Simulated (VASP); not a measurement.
# Ag in VASP: a series of runs

Ag is run at these levels: r2SCAN; tasks: single point.

All numbers are computed with VASP 6.6.1; they aren't measurements. Logs are shortened: lines on timing, memory, paths and dates and some standing lists are left out, and cuts for length are marked.

## (1) The cell of the first run

It takes space group Im-3m (No. 229, cubic). Conventional cell: a = 3.350 Å, b = 3.350 Å, c = 3.350 Å, α = 90.00°, β = 90.00°, γ = 90.00°. Ag (site symmetry m-3m) has 14 Ag at 2.90 to 3.35 Å within 3.8 Å.

This isn't the form of Ag at room conditions, which is fcc.

## (2) Single point, r2SCAN (strain +0.025 along x and y, +0.025 along z)

POSCAR

```
Ag
1.0
   -1.6751243396      1.6751243396      1.6751243396
    1.6751243396     -1.6751243396      1.6751243396
    1.6751243396      1.6751243396     -1.6751243396
Ag
1
Direct
    0.0000000000      0.0000000000      0.0000000000
```

INCAR.step1

```
SYSTEM = Ag
PREC = Accurate
ENCUT = 520
ISMEAR = 0
SIGMA = 0.15
LREAL = .FALSE.
LASPH = .TRUE.
NELM = 60
NBANDS = 12
GGA = PE
ALGO = Normal
EDIFF = 1E-4
LWAVE = .TRUE.
LCHARG = .FALSE.
```

INCAR.step2

```
SYSTEM = Ag
PREC = Accurate
ENCUT = 520
EDIFF = 1E-6
ISMEAR = 0
SIGMA = 0.15
LREAL = .FALSE.
LASPH = .TRUE.
NELM = 60
ALGO = Normal
ISIF = 2
LWAVE = .FALSE.
LCHARG = .FALSE.
METAGGA = R2SCAN
LMIXTAU = .TRUE.
NBANDS = 12
ISTART = 1
```

KPOINTS

```
regular mesh
0
G
  26 26 26
  0 0 0
```

Potentials or basis: VASP PAW PBE potentials, release 64 (Ag).

Started as:

```sh
$ cat potpaw_PBE.64/Ag/POTCAR > POTCAR
$ cp INCAR.step1 INCAR
$ mpirun -np 1 vasp_std > vasp.out
$ cp INCAR.step2 INCAR
$ mpirun -np 1 vasp_std > vasp.out
```

OUTCAR:

```text
SYSTEM = Ag
   PREC = Accurate
   ENCUT = 520
   EDIFF = 1E-6
   ISMEAR = 0
   LREAL = .FALSE.
   LASPH = .TRUE.
   NELM = 60
   ISIF = 2
   METAGGA = R2SCAN
   ISTART = 1

 ion  position               nearest neighbor table
   1  0.000  0.000  0.000-

  LATTYP: Found a body centered cubic cell.
 ALAT       =     3.3502486792

  Lattice vectors:

 A1 = (  -1.6751243396,   1.6751243396,   1.6751243396)
 A2 = (   1.6751243396,  -1.6751243396,   1.6751243396)
 A3 = (   1.6751243396,   1.6751243396,  -1.6751243396)

Analysis of symmetry for initial positions (statically):
=====================================================================
 Subroutine PRICEL returns:
 Original cell was already a primitive cell.

 Routine SETGRP: Setting up the symmetry group for a
 body centered cubic supercell.

 Subroutine GETGRP returns: Found 48 space group operations
 (whereof 48 operations were pure point group operations)
 out of a pool of 48 trial point group operations.

The static configuration has the point symmetry O_h .

Analysis of symmetry for dynamics (positions and initial velocities):
=====================================================================
 Subroutine PRICEL returns:
 Original cell was already a primitive cell.

 Routine SETGRP: Setting up the symmetry group for a
 body centered cubic supercell.

 Subroutine GETGRP returns: Found 48 space group operations
 (whereof 48 operations were pure point group operations)
 out of a pool of 48 trial point group operations.

The dynamic configuration has the point symmetry O_h .

 Subroutine INISYM returns: Found 48 space group operations
 (whereof 48 operations are pure point group operations),
 and found     1 'primitive' translations

----------------------------------------------------------------------------------------

                                     Primitive cell

  volume of cell :      18.8019

  direct lattice vectors                    reciprocal lattice vectors
    -1.675124340  1.675124340  1.675124340     0.000000000  0.298485305  0.298485305
     1.675124340 -1.675124340  1.675124340     0.298485305  0.000000000  0.298485305
     1.675124340  1.675124340 -1.675124340     0.298485305  0.298485305  0.000000000

  length of vectors
     2.901400465  2.901400465  2.901400465     0.422121967  0.422121967  0.422121967

  position of ions in fractional coordinates (direct lattice)
     0.000000000  0.000000000  0.000000000

  ion indices of the primitive-cell ions
   primitive index   ion index
                 1           1

----------------------------------------------------------------------------------------

 KPOINTS: regular mesh

Automatic generation of k-mesh.
 Grid dimensions read from file:
 generate k-points for:   26   26   26

 Generating k-lattice:

  Cartesian coordinates                     Fractional coordinates (reciprocal lattice)
     0.000000000  0.011480204  0.011480204     0.038461538  0.000000000  0.000000000
     0.011480204  0.000000000  0.011480204     0.000000000  0.038461538  0.000000000
     0.011480204  0.011480204  0.000000000     0.000000000  0.000000000  0.038461538

  Length of vectors
     0.016235460  0.016235460  0.016235460

  Shift w.r.t. Gamma in fractional coordinates (k-lattice)
     0.000000000  0.000000000  0.000000000

 Subroutine IBZKPT returns following result:
 ===========================================

 Found    511 irreducible k-points:

 Following reciprocal coordinates:
            Coordinates               Weight
  0.000000  0.000000  0.000000      1.000000
  0.038462  0.000000  0.000000     12.000000
  0.076923  0.000000  0.000000     12.000000
  0.115385  0.000000  0.000000     12.000000
  0.153846  0.000000  0.000000     12.000000
  0.192308  0.000000  0.000000     12.000000
[... 16 lines left out ...]
  0.346154  0.038462  0.000000     48.000000
  0.384615  0.038462  0.000000     48.000000
 [... further k-points ...]
   k-points           NKPTS =    511   k-points in BZ     NKDIM =    511   number of bands    NBANDS=     12
   number of dos      NEDOS =    301   number of ions     NIONS =      1
   total plane-waves  NPLWV =  13824
   dimension x,y,z NGX =    24 NGY =   24 NGZ =   24
   dimension x,y,z NGXF=    48 NGYF=   48 NGZF=   48
   ions per type =               1
   NGX,Y,Z   is equivalent  to a cutoff of  13.75, 13.75, 13.75 a.u.
   NGXF,Y,Z  is equivalent  to a cutoff of  27.50, 27.50, 27.50 a.u.
 SYSTEM =  Ag
   PREC   = accura    normal or accurate (medium, high low for compatibility)
   ISTART =      1    job   : 0-new  1-cont  2-samecut
   ICHARG =      0    charge: 1-file 2-atom 10-const
   ISPIN  =      1    spin polarized calculation?
   LNONCOLLINEAR =      F non collinear calculations
   LSORBIT =      F    spin-orbit coupling
   LASPH  =      T    aspherical Exc in radial PAW
   ENCUT  =  520.0 eV  38.22 Ry    6.18 a.u.   5.39  5.39  5.39*2*pi/ulx,y,z
   NELM   =     60;   NELMIN=  2; NELMDL=  0     # of ELM steps
   EDIFF  = 0.1E-05   stopping-criterion for ELM
   LREAL  =      F    real-space projection
[... 7 lines left out ...]
   TEBEG  =    0.0;   TEEND  =   0.0 temperature during run
   PSTRESS=    0.0 pullay stress
   NELECT =      11.0000    total number of electrons
   NUPDOWN=      -1.0000    fix difference up-down
   EMIN   =  10.00;   EMAX   =-10.00  energy-range for DOS
   EFERMI =   0.00;   METHOD = LEGACY
   ISMEAR =     0;   SIGMA  =   0.15  broadening in eV -4-tet -1-fermi 0-gaus
   EFERMI_NEDOS =   21; number of points for ismear=-14 and -15
   IALGO  =     38    algorithm
   IMIX   =      4    mixing-type and parameters
     AMIX     =   0.40;   BMIX     =  1.00
     AMIX_MAG =   1.60;   BMIX_MAG =  1.00
  volume/ion in A,a.u.               =      18.80       126.88
  Fermi-wavevector in a.u.,A,eV,Ry     =   1.369216  2.587443 25.507561  1.874753
  Thomas-Fermi vector in A             =   2.495111
   LORBIT       =      0    0 simple, 1 ext, 2 COOP (PROOUT), +10 PAW based schemes
   METAGGA = R2SCAN    functional components
   LHFCALC =     F    Hartree Fock is set to
   AEXX    =    0.0000 exact exchange contribution
   IVDW    =     0    specifies the selected vdW correction
   LEPSILON=     F    determine dielectric tensor
   LRPA    =     F    only Hartree local field effects (RPA)
 non-spin polarized calculation
 Gauss-broadening in eV      SIGMA  =   0.15
  energy-cutoff  :      520.00
  volume of cell :       18.80
 maximum number of plane-waves:       531
 NGX is ok and might be reduce to    24

 number of electron      10.9999997 magnetization

 Free energy of the ion-electron system (eV)
  ---------------------------------------------------
  ext. energy  EPLUGINS =         0.00000000
  ---------------------------------------------------
  free energy    TOTEN  =       -21.29822919 eV

  energy without entropy =      -21.29474116  energy(sigma->0) =      -21.29648517

 E-fermi :   7.1976     XC(G=0): -12.2986

 val. band max:        7.1935487838   @ k =  -0.3462   0.3462   0.2692
 cond. band min:       7.2167908447   @ k =   0.3846   0.0769   0.0385
 fundamental gap:      0.0232420608
 Fermi energy:         7.1975720370

 k-point     1 :       0.0000    0.0000    0.0000
  band No.  band energies     occupation
      1      -0.0761      2.00000
      2       2.2443      2.00000
      3       2.2443      2.00000
      4       2.2443      2.00000
      5       3.3959      2.00000
      6       3.3959      2.00000
      7      25.4614      0.00000
      8      25.4614      0.00000
      9      25.4614      0.00000
     10      30.4260      0.00000
     11      30.4260      0.00000
     12      30.4260      0.00000

 k-point     2 :       0.0385    0.0000    0.0000
  band No.  band energies     occupation
      1      -0.0291      2.00000
      2       2.2339      2.00000
      3       2.2464      2.00000
      4       2.2690      2.00000
      5       3.3844      2.00000
      6       3.3965      2.00000
      7      25.3097      0.00000
      8      25.4421      0.00000
      9      25.4824      0.00000
     10      29.6998      0.00000
     11      29.7548      0.00000
     12      30.0859      0.00000

 k-point     3 :       0.0769    0.0000    0.0000
  band No.  band energies     occupation
      1       0.1096      2.00000
      2       2.2035      2.00000
      3       2.2532      2.00000
      4       2.3425      2.00000
      5       3.3529      2.00000
      6       3.3987      2.00000
      7      24.8118      0.00000
      8      25.3450      0.00000
      9      25.5435      0.00000
     10      28.7967      0.00000
     11      28.9304      0.00000
     12      29.2904      0.00000
[... 286 lines left out ...]
 k-point    23 :       0.3462    0.0385    0.0000
  band No.  band energies     occupation
      1       1.1720      2.00000
      2       1.6886      2.00000
      3       3.2757      2.00000
      4       3.4492      2.00000
      5       3.7956      2.00000
      6       5.0404      2.00000
      7      14.3455      0.00000
      8      21.1994      0.00000
      9      22.1866      0.00000
     10      26.5494      0.00000
     11      27.7065      0.00000
     12      31.7154      0.00000

 k-point    24 :       0.3846    0.0385    0.0000
  band No.  band energies     occupation
      1       1.1075      2.00000
      2       1.6381      2.00000
      3       3.3055      2.00000
      4       3.4622      2.00000
      5       3.9962      2.00000
      6       5.8988      2.00000
      7      12.9942      0.00000
      8      20.8647      0.00000
      9      21.6931      0.00000
     10      26.6154      0.00000
     11      27.7649      0.00000
     12      31.8974      0.00000

 [... further k-points ...]

------------------------ aborting loop because EDIFF is reached ----------------------------------------

  FORCE on cell =-STRESS in cart. coord.  units (eV):
  Direction    XX          YY          ZZ          XY          YZ          ZX
  --------------------------------------------------------------------------------------
  -------------------------------------------------------------------------------------
  Total       -0.7125162     -0.7125162     -0.7125162      0.0000000     -0.0000000     -0.0000000
  in kB      -60.7161477    -60.7161477    -60.7161477      0.0000000     -0.0000000     -0.0000000
  external PRESSURE =     -60.7161477 kB  Pullay stress =       0.0000000 kB

 VOLUME and BASIS-vectors are now :
 -----------------------------------------------------------------------------
  energy-cutoff  :      520.00
  volume of cell :       18.80
      direct lattice vectors                 reciprocal lattice vectors
    -1.675124340  1.675124340  1.675124340     0.000000000  0.298485305  0.298485305
     1.675124340 -1.675124340  1.675124340     0.298485305  0.000000000  0.298485305
     1.675124340  1.675124340 -1.675124340     0.298485305  0.298485305  0.000000000

 POSITION                                       TOTAL-FORCE (eV/Angst)
 -----------------------------------------------------------------------------------
      0.00000      0.00000      0.00000        -0.000000      0.000000      0.000000
 -----------------------------------------------------------------------------------
    total drift:                               -0.000000     -0.000000      0.000000

  FREE ENERGIE OF THE ION-ELECTRON SYSTEM (eV)
  ---------------------------------------------------
  free  energy   TOTEN  =       -21.2982291875 eV

  energy  without entropy=      -21.2947411623  energy(sigma->0) =      -21.29648517
```

Run time: 6.5 min. Hardware: 1 thread of AMD EPYC 7R13 (Zen 3), shared host; peak memory 0.2 GiB.

Results:

| Quantity | Value |
| --- | --- |
| Free energy | -21.2982 eV |
| Pressure | -6.1 GPa |
| Band gap on the k mesh | zero (an odd number of electrons rules out a gap without spin polarisation) |

Caveat: the cell differs from its parent crystal (strain +0.025 along x and y, +0.025 along z); the cell stands under tension; the PAW data sets were made with another functional, which shifts forces and pressure a little.

## (3) Single point, r2SCAN (strain +0.050 along x and y, +0.050 along z)

POSCAR

```
Ag
1.0
   -1.7159810308      1.7159810308      1.7159810308
    1.7159810308     -1.7159810308      1.7159810308
    1.7159810308      1.7159810308     -1.7159810308
Ag
1
Direct
    0.0000000000      0.0000000000      0.0000000000
```

INCAR.step1

```
SYSTEM = Ag
PREC = Accurate
ENCUT = 520
ISMEAR = 0
SIGMA = 0.15
LREAL = .False.
LASPH = .True.
NELM = 100
NBANDS = 12
GGA = PE
ALGO = Normal
EDIFF = 1E-4
LWAVE = .True.
LCHARG = .False.
```

INCAR.step2

```
SYSTEM = Ag
PREC = Accurate
ENCUT = 520
EDIFF = 1E-6
ISMEAR = 0
SIGMA = 0.15
LREAL = .False.
LASPH = .True.
NELM = 100
ALGO = Normal
ISIF = 2
LWAVE = .False.
LCHARG = .False.
METAGGA = R2SCAN
LMIXTAU = .True.
NBANDS = 12
ISTART = 1
```

KPOINTS

```
regular mesh
0
Gamma
  26 26 26
  0 0 0
```

Potentials or basis: VASP PAW PBE potentials, release 64 (Ag).

Started as:

```sh
$ cat potpaw_PBE.64/Ag/POTCAR > POTCAR
$ cp INCAR.step1 INCAR
$ mpirun -np 1 vasp_std > vasp.out
$ cp INCAR.step2 INCAR
$ mpirun -np 1 vasp_std > vasp.out
```

It took 6.2 min on 1 thread of AMD EPYC 7R13 (Zen 3), shared host; peak memory 0.2 GiB.

Results (log left out):

| Item | Value |
| --- | --- |
| Free energy | -21.2276 eV |
| Pressure | -9.8 GPa |
| Band gap on the k mesh | zero (an odd number of electrons rules out a gap without spin polarisation) |

Levels at points of the mesh, in eV from the Fermi level:
```
           k point  band 2  band 3  band 4  band 5  band 6  band 7  band 8  band 9
(0.00, 0.00, 0.00)   -4.74   -4.74   -4.74   -3.72   -3.72   17.91   17.91   17.91
(0.50, 0.00, 0.00)   -5.33   -3.77   -3.64   -2.96    0.36    3.29   13.11   13.46
(0.50, 0.50, 0.50)   -5.79   -3.14   -3.14   -3.14    6.66    6.66    6.66   10.89
```

Caveat: the cell differs from its parent crystal (strain +0.050 along x and y, +0.050 along z); the cell stands under tension; the PAW data sets were made with another functional, which shifts forces and pressure a little.

## (4) Single point, r2SCAN (strain -0.050 along x and y, -0.025 along z)

POSCAR

```
Ag
1.0
   -1.5525542660      1.5525542660      1.5934109572
    1.5525542660     -1.5525542660      1.5934109572
    1.5525542660      1.5525542660     -1.5934109572
Ag
1
Direct
    0.0000000000      0.0000000000      0.0000000000
```

INCAR.step1

```
SYSTEM = Ag
PREC     = Accurate       ! precision mode
ENCUT    = 520            ! plane-wave cutoff, eV
ISMEAR   = 0              ! smearing method
SIGMA    = 0.15           ! smearing width, eV
LREAL    = .FALSE.        ! projectors in reciprocal space
LASPH    = .TRUE.         ! aspherical terms in the spheres
NELM     = 100            ! most SCF steps
NBANDS   = 12             ! bands
GGA      = PE             ! functional
ALGO     = Normal         ! electronic algorithm
EDIFF    = 1E-4           ! SCF threshold, eV
LWAVE    = .TRUE.         ! write WAVECAR
LCHARG   = .FALSE.        ! write CHGCAR
```

INCAR.step2

```
SYSTEM = Ag
PREC     = Accurate       ! precision mode
ENCUT    = 520            ! plane-wave cutoff, eV
EDIFF    = 1E-6           ! SCF threshold, eV
ISMEAR   = 0              ! smearing method
SIGMA    = 0.15           ! smearing width, eV
LREAL    = .FALSE.        ! projectors in reciprocal space
LASPH    = .TRUE.         ! aspherical terms in the spheres
NELM     = 100            ! most SCF steps
ALGO     = Normal         ! electronic algorithm
ISIF     = 2              ! what is computed and relaxed
LWAVE    = .FALSE.        ! write WAVECAR
LCHARG   = .TRUE.         ! write CHGCAR
METAGGA  = R2SCAN         ! meta-GGA
LMIXTAU  = .TRUE.       
LELF     = .TRUE.         ! ELF
LVHAR    = .TRUE.       
NBANDS   = 12             ! bands
ISTART   = 1
```

KPOINTS

```
regular mesh
0
G
  26 26 26
  0 0 0
```

Started as:

```sh
$ cat potpaw_PBE.64/Ag/POTCAR > POTCAR
$ cp INCAR.step1 INCAR
$ mpirun -np 1 vasp_std > vasp.out
$ cp INCAR.step2 INCAR
$ mpirun -np 1 vasp_std > vasp.out
```

Wall time 8.3 min (1 thread of AMD EPYC 7R13 (Zen 3), shared host); peak memory 0.29 GiB.

Results (log left out):

| Quantity | Value |
| --- | --- |
| Free energy | -21.2213 eV |
| Pressure | 18.4 GPa |
| Band gap on the k mesh | zero (an odd number of electrons rules out a gap without spin polarisation) |

Stress tensor (GPa, compression positive):
```
18.14  0.00  0.00
 0.00 18.14  0.00
 0.00  0.00 18.83
```

Levels at points of the mesh, in eV from the Fermi level:
```tsv
k point	band 3	band 4	band 5	band 6	band 7	band 8	band 9	band 10
(0.00, 0.00, 0.00)	-5.79	-5.65	-4.22	-4.06	18.73	19.23	19.23	26.58
(0.50, 0.00, 0.00)	-4.27	-3.97	-2.88	-0.37	4.86	14.40	16.39	22.27
(0.50, 0.50, 0.00)	-4.08	-3.92	-2.85	-0.19	5.15	14.00	15.71	21.80
(0.50, 0.50, 0.50)	-3.21	-3.16	-3.16	7.01	7.85	7.85	14.38	15.24
```

Caveat: the cell differs from its parent crystal (strain -0.050 along x and y, -0.025 along z); the cell stands under pressure; the PAW data sets were made with another functional, which shifts forces and pressure a little.

## (5) Summary

| cell | gap on the mesh (eV) | pressure (GPa) |
| --- | --- | --- |
| a = 2.901 Å, angles 109.5°, 1 atom | none | -6.1 |
| a = 2.972 Å, angles 109.5°, 1 atom | none | -9.8 |
| a = 2.713 Å, angles 110.2, 110.2, 108.1°, 1 atom | none | 18.4 |

Alike in all rows: task single point; level r2SCAN; potentials or basis VASP PAW PBE potentials, release 64 (Ag); no spin polarisation; k mesh 26 × 26 × 26; cutoff (eV) 520; smearing gaussian 0.15 eV.

Caveats: the PAW data sets were made with another functional, which shifts forces and pressure a little; the cell stands under tension (at least some runs); the cell stands under pressure (at least some runs).

Absolute energies hang on the potentials; compare differences alone.

The gap in the log of VASP goes by the Fermi energy; the results here count the filled bands.